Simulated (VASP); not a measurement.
Here is a VASP 6.6.1 calculation.

File INCAR:

```
SYSTEM = Tc
PREC     = Accurate       ! precision mode
ENCUT    = 520            ! plane-wave cutoff, eV
EDIFF    = 1E-6           ! SCF threshold, eV
ISMEAR   = -1             ! smearing method
SIGMA    = 0.08           ! smearing width, eV
LREAL    = .False.        ! projectors in reciprocal space
LASPH    = .True.         ! aspherical terms in the spheres
NELM     = 80             ! most SCF steps
ALGO     = Normal         ! electronic algorithm
ISIF     = 2              ! what is computed and relaxed
LWAVE    = .False.        ! write WAVECAR
LCHARG   = .False.        ! write CHGCAR
GGA      = PE             ! functional
NBANDS   = 20             ! bands
```

The input KPOINTS:

```
regular mesh
0
Gamma
  17 17 9
  0 0 0
```

File POSCAR:

```
Tc
1.0
    2.7581463957      0.0000000000      0.0000000000
   -1.3790731979      2.3886248461      0.0000000000
    0.0000000000      0.0000000000      4.4271266766
Tc
2
Direct
    0.3333333333      0.6666666667      0.2500000000
    0.6666666667      0.3333333333      0.7500000000
```

Potentials or basis: VASP PAW PBE potentials, release 64 (Tc_pv).

Run with:

```sh
$ cat potpaw_PBE.64/Tc_pv/POTCAR > POTCAR
$ mpirun -np 1 vasp_std > vasp.out
```

Problem. Predict the band gap on the k mesh.

Solution. Zero (bands 13 and 14 overlap by 2.95 eV).

Problem. Predict the pressure.

Solution. -3.4 GPa.

Stress tensor (GPa, compression positive):
```
-3.02  0.00  0.00
 0.00 -3.02  0.00
 0.00  0.00 -4.27
```

Caveat: the cell stands under tension.

Timing: the PBE single point behind this (2 atoms in its input) needed 23 s on one MPI rank of Intel Xeon 6975P-C (Granite Rapids). The host was shared, so the time is rough.
